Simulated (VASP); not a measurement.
# Mo (Im-3m) in VASP: notebook

Runs on Mo. Level: PBE. Tasks: electric field gradients, density of states.

Program: VASP 6.6.1. These are calculated values, not measurements. Logs are shortened: lines on timing, memory, paths and dates and some standing lists are left out, and cuts for length are marked.

## 1. The cell of the first run

It takes space group Im-3m (No. 229, cubic). Conventional cell: a = 3.181 Å, b = 3.181 Å, c = 3.181 Å, α = 90.00°, β = 90.00°, γ = 90.00°. Mo (site symmetry m-3m) has 14 Mo at 2.75 to 3.18 Å within 3.6 Å.

## 2. Electric field gradients, PBE (volume scaled by 1.02)

The input, INCAR:

```
  PREC = Accurate
  ENCUT = 520
  EDIFF = 1E-8
  ISMEAR = -1
  SIGMA = 0.03
  LREAL = False
  LASPH = True
  NELM = 80
  ALGO = Normal
  ISIF = 2
  LWAVE = False
  LCHARG = False
  GGA = PE
  LEFG = True
  NBANDS = 13
```

The input, KPOINTS:

```
regular mesh
0
Gamma
  16 16 16
```

The input, POSCAR:

```
Mo
1.0
   -1.5904810176      1.5904810176      1.5904810176
    1.5904810176     -1.5904810176      1.5904810176
    1.5904810176      1.5904810176     -1.5904810176
Mo
1
Direct
    0.0000000000      0.0000000000      0.0000000000
```

Potentials or basis: VASP PAW PBE potentials, release 64 (Mo_sv).

On the command line:

```bash
cat potpaw_PBE.64/Mo_sv/POTCAR > POTCAR
mpirun -np 1 vasp_std > vasp.out
```

OUTCAR:

```text
PREC = Accurate
   ENCUT = 520
   EDIFF = 1E-8
   ISMEAR = -1
   LREAL = False
   LASPH = True
   NELM = 80
   ISIF = 2
   GGA = PE

 ion  position               nearest neighbor table
   1  0.000  0.000  0.000-

  LATTYP: Found a body centered cubic cell.
 ALAT       =     3.1809620352

  Lattice vectors:

 A1 = (  -1.5904810176,   1.5904810176,   1.5904810176)
 A2 = (   1.5904810176,  -1.5904810176,   1.5904810176)
 A3 = (   1.5904810176,   1.5904810176,  -1.5904810176)

Analysis of symmetry for initial positions (statically):
=====================================================================
 Subroutine PRICEL returns:
 Original cell was already a primitive cell.

 Routine SETGRP: Setting up the symmetry group for a
 body centered cubic supercell.

 Subroutine GETGRP returns: Found 48 space group operations
 (whereof 48 operations were pure point group operations)
 out of a pool of 48 trial point group operations.

The static configuration has the point symmetry O_h .

Analysis of symmetry for dynamics (positions and initial velocities):
=====================================================================
 Subroutine PRICEL returns:
 Original cell was already a primitive cell.

 Routine SETGRP: Setting up the symmetry group for a
 body centered cubic supercell.

 Subroutine GETGRP returns: Found 48 space group operations
 (whereof 48 operations were pure point group operations)
 out of a pool of 48 trial point group operations.

The dynamic configuration has the point symmetry O_h .

 Subroutine INISYM returns: Found 48 space group operations
 (whereof 48 operations are pure point group operations),
 and found     1 'primitive' translations

----------------------------------------------------------------------------------------

                                     Primitive cell

  volume of cell :      16.0933

  direct lattice vectors                    reciprocal lattice vectors
    -1.590481018  1.590481018  1.590481018     0.000000000  0.314370303  0.314370303
     1.590481018 -1.590481018  1.590481018     0.314370303  0.000000000  0.314370303
     1.590481018  1.590481018 -1.590481018     0.314370303  0.314370303  0.000000000

  length of vectors
     2.754793931  2.754793931  2.754793931     0.444586747  0.444586747  0.444586747

  position of ions in fractional coordinates (direct lattice)
     0.000000000  0.000000000  0.000000000

  ion indices of the primitive-cell ions
   primitive index   ion index
                 1           1

----------------------------------------------------------------------------------------

 KPOINTS: regular mesh

Automatic generation of k-mesh.
 Grid dimensions read from file:
 generate k-points for:   16   16   16

 Generating k-lattice:

  Cartesian coordinates                     Fractional coordinates (reciprocal lattice)
     0.000000000  0.019648144  0.019648144     0.062500000  0.000000000  0.000000000
     0.019648144  0.000000000  0.019648144     0.000000000  0.062500000  0.000000000
     0.019648144  0.019648144  0.000000000     0.000000000  0.000000000  0.062500000

  Length of vectors
     0.027786672  0.027786672  0.027786672

  Shift w.r.t. Gamma in fractional coordinates (k-lattice)
     0.000000000  0.000000000  0.000000000

 Subroutine IBZKPT returns following result:
 ===========================================

 Found    145 irreducible k-points:

 Following reciprocal coordinates:
            Coordinates               Weight
  0.000000  0.000000  0.000000      1.000000
  0.062500  0.000000  0.000000     12.000000
  0.125000  0.000000  0.000000     12.000000
  0.187500  0.000000  0.000000     12.000000
  0.250000  0.000000  0.000000     12.000000
  0.312500  0.000000  0.000000     12.000000
[... 16 lines left out ...]
  0.187500  0.187500  0.000000     24.000000
  0.250000  0.187500 -0.000000     48.000000
 [... further k-points ...]
   k-points           NKPTS =    145   k-points in BZ     NKDIM =    145   number of bands    NBANDS=     13
   number of dos      NEDOS =    301   number of ions     NIONS =      1
   total plane-waves  NPLWV =   8000
   dimension x,y,z NGX =    20 NGY =   20 NGZ =   20
   dimension x,y,z NGXF=    40 NGYF=   40 NGZF=   40
   ions per type =               1
   NGX,Y,Z   is equivalent  to a cutoff of  12.07, 12.07, 12.07 a.u.
   NGXF,Y,Z  is equivalent  to a cutoff of  24.14, 24.14, 24.14 a.u.
 SYSTEM =  unknown system
   PREC   = accura    normal or accurate (medium, high low for compatibility)
   ISTART =      0    job   : 0-new  1-cont  2-samecut
   ICHARG =      2    charge: 1-file 2-atom 10-const
   ISPIN  =      1    spin polarized calculation?
   LNONCOLLINEAR =      F non collinear calculations
   LSORBIT =      F    spin-orbit coupling
   LASPH  =      T    aspherical Exc in radial PAW
   ENCUT  =  520.0 eV  38.22 Ry    6.18 a.u.   5.12  5.12  5.12*2*pi/ulx,y,z
   NELM   =     80;   NELMIN=  2; NELMDL= -5     # of ELM steps
   EDIFF  = 0.1E-07   stopping-criterion for ELM
   LREAL  =      F    real-space projection
   EDIFFG = 0.1E-06   stopping-criterion for IOM
   NSW    =      0    number of steps for IOM
   IBRION =     -1    ionic relax: 0-MD 1-quasi-New 2-CG
   NFREE  =      0    steps in history (QN), initial steepest desc. (CG)
   ISIF   =      2    stress and relaxation
   ISYM   =      2    0-nonsym 1-usesym 2-fastsym
   POTIM  = 0.5000    time-step for ionic-motion
   TEBEG  =    0.0;   TEEND  =   0.0 temperature during run
   PSTRESS=    0.0 pullay stress
   NELECT =      14.0000    total number of electrons
   NUPDOWN=      -1.0000    fix difference up-down
   EMIN   =  10.00;   EMAX   =-10.00  energy-range for DOS
   EFERMI =   0.00;   METHOD = LEGACY
   ISMEAR =    -1;   SIGMA  =   0.03  broadening in eV -4-tet -1-fermi 0-gaus
   EFERMI_NEDOS =   21; number of points for ismear=-14 and -15
   IALGO  =     38    algorithm
   IMIX   =      4    mixing-type and parameters
     AMIX     =   0.40;   BMIX     =  1.00
     AMIX_MAG =   1.60;   BMIX_MAG =  1.00
  volume/ion in A,a.u.               =      16.09       108.60
  Fermi-wavevector in a.u.,A,eV,Ry     =   1.562796  2.953257 33.229945  2.442332
  Thomas-Fermi vector in A             =   2.665662
   LORBIT       =      0    0 simple, 1 ext, 2 COOP (PROOUT), +10 PAW based schemes
   GGA     = PE    functional components
[... 5 lines left out ...]
 non-spin polarized calculation
  energy-cutoff  :      520.00
  volume of cell :       16.09
 maximum number of plane-waves:       456
   NGX = 11   NGY = 11   NGZ = 11

 number of electron      14.0000006 magnetization

 Free energy of the ion-electron system (eV)
  ---------------------------------------------------
  ext. energy  EPLUGINS =         0.00000000
  ---------------------------------------------------
  free energy    TOTEN  =       -10.93701528 eV

  energy without entropy =      -10.93580736  energy(sigma->0) =      -10.93641132

 E-fermi :  12.1247     XC(G=0): -13.2258

 val. band max:       12.1218803073   @ k =  -0.1875   0.1875   0.0625
 cond. band min:      12.1578200690   @ k =   0.4375   0.1250   0.0000
 fundamental gap:      0.0359397618
 Fermi energy:        12.1247042690

 k-point     1 :       0.0000    0.0000    0.0000
  band No.  band energies     occupation
      1     -49.1412      2.00000
      2     -22.4720      2.00000
      3     -22.4720      2.00000
      4     -22.4720      2.00000
      5       4.9929      2.00000
      6      10.8255      2.00000
      7      10.8255      2.00000
      8      10.8255      2.00000
      9      13.7440      0.00000
     10      13.7440      0.00000
     11      26.9161      0.00000
     12      26.9161      0.00000
     13      26.9161      0.00000

 k-point     2 :       0.0625    0.0000    0.0000
  band No.  band energies     occupation
      1     -49.1324      2.00000
      2     -22.5239      2.00000
      3     -22.4881      2.00000
      4     -22.4723      2.00000
      5       5.1606      2.00000
      6      10.7322      2.00000
      7      10.8103      2.00000
      8      10.9815      2.00000
      9      13.6081      0.00000
     10      13.7467      0.00000
     11      27.0386      0.00000
[... 339 lines left out ...]
 k-point    24 :       0.2500    0.1875   -0.0000
  band No.  band energies     occupation
      1     -48.9336      2.00000
      2     -23.4734      2.00000
      3     -22.8865      2.00000
      4     -22.5822      2.00000
      5       8.0651      2.00000
      6       9.3272      2.00000
      7      10.3533      2.00000
      8      13.1944      0.00000
      9      14.4563      0.00000
     10      16.5758      0.00000
     11      25.0726      0.00000
     12      26.5182      0.00000
     13      29.3669      0.00000

 [... further k-points ...]
[... 5 lines left out ...]
  --------------------------------------------------------------------------------------
  -------------------------------------------------------------------------------------
  Total       -0.4496579     -0.4496579     -0.4496579     -0.0000000      0.0000000     -0.0000000
  in kB      -44.7659033    -44.7659033    -44.7659033     -0.0000000      0.0000000     -0.0000000
  external PRESSURE =     -44.7659033 kB  Pullay stress =       0.0000000 kB

 VOLUME and BASIS-vectors are now :
 -----------------------------------------------------------------------------
  energy-cutoff  :      520.00
  volume of cell :       16.09
      direct lattice vectors                 reciprocal lattice vectors
    -1.590481018  1.590481018  1.590481018     0.000000000  0.314370303  0.314370303
     1.590481018 -1.590481018  1.590481018     0.314370303  0.000000000  0.314370303
     1.590481018  1.590481018 -1.590481018     0.314370303  0.314370303  0.000000000

 POSITION                                       TOTAL-FORCE (eV/Angst)
 -----------------------------------------------------------------------------------
      0.00000      0.00000      0.00000        -0.000000      0.000000      0.000000
 -----------------------------------------------------------------------------------
    total drift:                                0.000000     -0.000000      0.000000

  FREE ENERGIE OF THE ION-ELECTRON SYSTEM (eV)
  ---------------------------------------------------
  free  energy   TOTEN  =       -10.9370152816 eV

  energy  without entropy=      -10.9358073551  energy(sigma->0) =      -10.93641132

 Electric field gradients (V/A^2)
---------------------------------------------------------------------
 ion       V_xx      V_yy      V_zz      V_xy      V_xz      V_yz
---------------------------------------------------------------------
   1      -0.000     0.000    -0.000     0.000     0.000     0.000
---------------------------------------------------------------------

 Electric field gradients after diagonalization (V/A^2)
 (convention: |V_zz| > |V_xx| > |V_yy|)
----------------------------------------------------------------------
 ion       V_xx      V_yy      V_zz     asymmetry (V_yy - V_xx)/ V_zz
----------------------------------------------------------------------
   1      -0.000    -0.000     0.000       0.001
----------------------------------------------------------------------

           NMR quadrupolar parameters

 Cq : quadrupolar parameter    Cq=e*Q*V_zz/h
 eta: asymmetry parameters     (V_yy - V_xx)/ V_zz
 Q  : nuclear electric quadrupole moment in mb (millibarn)
----------------------------------------------------------------------
 ion       Cq(MHz)       eta       Q (mb)
----------------------------------------------------------------------
   1       0.000       0.001       1.000
----------------------------------------------------------------------
```

Run time: 14 s. Hardware: 1 thread of Intel Xeon Platinum 8488C (Sapphire Rapids), shared host; peak memory 0.14 GiB.

What came out:

* Free energy: -10.9370 eV
* Pressure: -4.5 GPa
* Band gap on the k mesh: zero (band 7 reaches 15.95 eV, above the bottom of band 8 at 10.83 eV)

Levels at points of the mesh, in eV from the Fermi level:
```csv
k point,band 5,band 6,band 7,band 8,band 9,band 10
"(0.00, 0.00, 0.00)",-7.13,-1.30,-1.30,-1.30,1.62,1.62
"(0.50, 0.00, 0.00)",-5.14,-3.26,1.53,1.63,2.24,4.55
"(0.50, 0.50, 0.50)",-5.21,-5.21,3.83,3.83,3.83,8.85
```

Caveat: without QUAD_EFG the Cq values of the log hold for a quadrupole moment of 1 mb, not for the nuclei.

[end of part 1 of 2]
